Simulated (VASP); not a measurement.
The system is Si7Ge.

```
CELL_PARAMETERS angstrom
10.92385 0.00000 0.00000
0.00000 10.92385 0.00000
0.00000 0.00000 10.92385
ATOMIC_POSITIONS crystal
Si 0.99977 0.00067 0.00337
Si 0.99708 0.00040 0.49929
Si 0.00072 0.49937 0.00000
Si 0.99940 0.50193 0.50149
Si 0.50040 0.00035 0.49871
Si 0.49574 0.49996 0.49826
Si 0.12493 0.12675 0.12392
Si 0.12515 0.12226 0.62387
Si 0.12986 0.62670 0.12386
Si 0.12551 0.62541 0.62481
Si 0.62698 0.12599 0.12451
Si 0.62540 0.62551 0.12403
Si 0.62398 0.62122 0.62714
Si 0.24818 0.25271 0.00167
Si 0.25266 0.25259 0.50233
Si 0.24881 0.75031 0.00387
Si 0.25015 0.75185 0.49983
Si 0.74783 0.25043 0.00329
Si 0.74884 0.75088 0.99752
Si 0.75059 0.75083 0.49933
Si 0.37554 0.37550 0.12404
Si 0.37315 0.37573 0.62386
Si 0.37371 0.87594 0.12442
Si 0.37687 0.87800 0.62684
Si 0.87627 0.37170 0.12359
Si 0.87450 0.37372 0.62463
Si 0.87158 0.87553 0.62501
Si 0.25357 0.00037 0.24841
Si 0.24935 0.00053 0.75154
Si 0.25108 0.50070 0.25010
Si 0.24960 0.50003 0.75178
Si 0.75232 0.00202 0.24835
Si 0.75138 0.99675 0.74754
Si 0.75254 0.50218 0.25357
Si 0.75063 0.50085 0.75083
Si 0.37419 0.12382 0.37531
Si 0.37357 0.12688 0.87713
Si 0.37605 0.62493 0.37641
Si 0.37675 0.62381 0.87411
Si 0.87400 0.12662 0.37764
Si 0.87497 0.12548 0.87291
Si 0.87328 0.62429 0.37599
Si 0.87414 0.62475 0.87549
Si 0.00338 0.24949 0.74983
Si 0.99975 0.75277 0.24984
Si 0.99865 0.75045 0.75202
Si 0.49952 0.25211 0.24834
Si 0.49907 0.24942 0.75124
Si 0.49821 0.75218 0.24877
Si 0.49916 0.75325 0.75065
Si 0.12763 0.37284 0.37546
Si 0.12729 0.37409 0.87430
Si 0.12507 0.87201 0.37537
Si 0.12537 0.87638 0.87477
Si 0.62490 0.37533 0.37688
Si 0.62658 0.37038 0.87463
Ge 0.50092 0.99800 0.99808
Ge 0.49788 0.49635 0.00021
Ge 0.62462 0.12657 0.62258
Ge 0.74977 0.24710 0.50065
Ge 0.87609 0.87597 0.12649
Ge 0.00007 0.24735 0.25023
Ge 0.62623 0.87384 0.37098
Ge 0.62175 0.87355 0.87449
```

| Item | Value |
| --- | --- |
| Program | VASP 6.6.1 |
| Task | relaxation of volume and atoms at fixed shape |
| Functional | PBEsol |
| Potentials or basis | VASP PAW PBE potentials, release 64 (Si, Ge_d) |
| Cutoff | 550 eV |
| k mesh | 1 × 1 × 1, shifted |
| Occupations | fermi-dirac, width 0.05 eV |
| Spin | no spin polarisation |

At the start: pressure 0.1 GPa; volume 20.37 Å³/atom.

Task: Where does the relaxation end?

Result: Over 10 steps the energy falls by 12.1 meV/atom and the volume is 20.35 Å³/atom (-0.1 %); space group P1 (No. 1, to 0.1 Å) before and after.

The path:
```
step  energy change (eV)  largest force (eV/Å)  pressure (GPa)  volume (Å³)
   1              0.0000                1.1911            0.07      1303.55
   2             -0.6694                0.4512           -0.17      1305.34
   3             -0.6700                0.4707           -0.18      1305.40
   4             -0.7391                0.1554            0.11      1301.20
   5             -0.7480                0.1370            0.26      1299.07
   6             -0.7637                0.0851           -0.14      1304.84
   7             -0.7638                0.0845           -0.17      1305.23
   8             -0.7702                0.0480            0.00      1302.80
   9             -0.7705                0.0495            0.04      1302.23
  10             -0.7725                0.0290            0.01      1302.62
```

Final structure:
```xyz
64
Lattice="10.9213 0.0000 0.0000 0.0000 10.9213 0.0000 0.0000 0.0000 10.9213" Properties=species:S:1:pos:R:3 pbc="T T T"
Si    0.0249    0.0164   10.8974
Si    0.0039   10.9025    5.4625
Si    0.0024    5.4613   10.9193
Si    0.0144    5.4705    5.4732
Si    5.4164   10.9108    5.4484
Si    5.4496    5.4630    5.4550
Si    1.3879    1.3505    1.3480
Si    1.3636    1.3592    6.8215
Si    1.3709    6.8184    1.3701
Si    1.3666    6.8414    6.8313
Si    6.8462    1.4052    1.3856
Si    6.8425    6.8336    1.3843
Si    6.8245    6.8054    6.8257
Si    2.7181    2.7443    0.0030
Si    2.7342    2.7290    5.4705
Si    2.7153    8.1928   10.9172
Si    2.7262    8.1976    5.4660
Si    8.2029    2.7302   10.9146
Si    8.1986    8.1485    0.0000
Si    8.2026    8.1661    5.4788
Si    4.0774    4.0836    1.3852
Si    4.0899    4.1095    6.8300
Si    4.0689    9.5390    1.3810
Si    4.0799    9.5623    6.8244
Si    9.5438    4.1153    1.3504
Si    9.5909    4.1227    6.8505
Si    9.5693    9.5436    6.8248
Si    2.7267   10.9169    2.7356
Si    2.7241    0.0018    8.1903
Si    2.7343    5.4648    2.7421
Si    2.7164    5.4656    8.1874
Si    8.1964    0.0318    2.7293
Si    8.2336   10.9165    8.1887
Si    8.1947    5.4706    2.7312
Si    8.1979    5.4560    8.1944
Si    4.0881    1.3732    4.0930
Si    4.0590    1.3969    9.5499
Si    4.0908    6.8354    4.1060
Si    4.0740    6.8403    9.5411
Si    9.5671    1.3399    4.1044
Si    9.5726    1.3739    9.5546
Si    9.5688    6.8170    4.1083
Si    9.5653    6.8157    9.5579
Si    0.0123    2.7310    8.1901
Si    0.0223    8.1731    2.7526
Si   10.9201    8.1889    8.1971
Si    5.4555    2.7378    2.7372
Si    5.4297    2.7523    8.2087
Si    5.4359    8.1647    2.7093
Si    5.4313    8.1679    8.1513
Si    1.3910    4.1186    4.1262
Si    1.3631    4.1013    9.5583
Si    1.3733    9.5562    4.1023
Si    1.3666    9.5589    9.5498
Si    6.8074    4.1270    4.0750
Si    6.8474    4.0730    9.5390
Ge    5.4435    0.0250    0.0186
Ge    5.4648    5.4539   10.9179
Ge    6.7961    1.3494    6.8425
Ge    8.2043    2.7626    5.4533
Ge    9.5709    9.5571    1.3587
Ge    0.0133    2.7345    2.7312
Ge    6.8205    9.5459    4.0871
Ge    6.8380    9.5242    9.5327
```

Caveat: the PAW data sets were made with another functional, which shifts forces and pressure a little.

The PBEsol cell relaxation behind this (64 atoms in its input) took 48 min of wall time on one MPI rank of Intel Xeon 6975P-C (Granite Rapids). Command: `mpirun -np 1 vasp_std > vasp.out`. The host was shared with other jobs, which can slow a run.
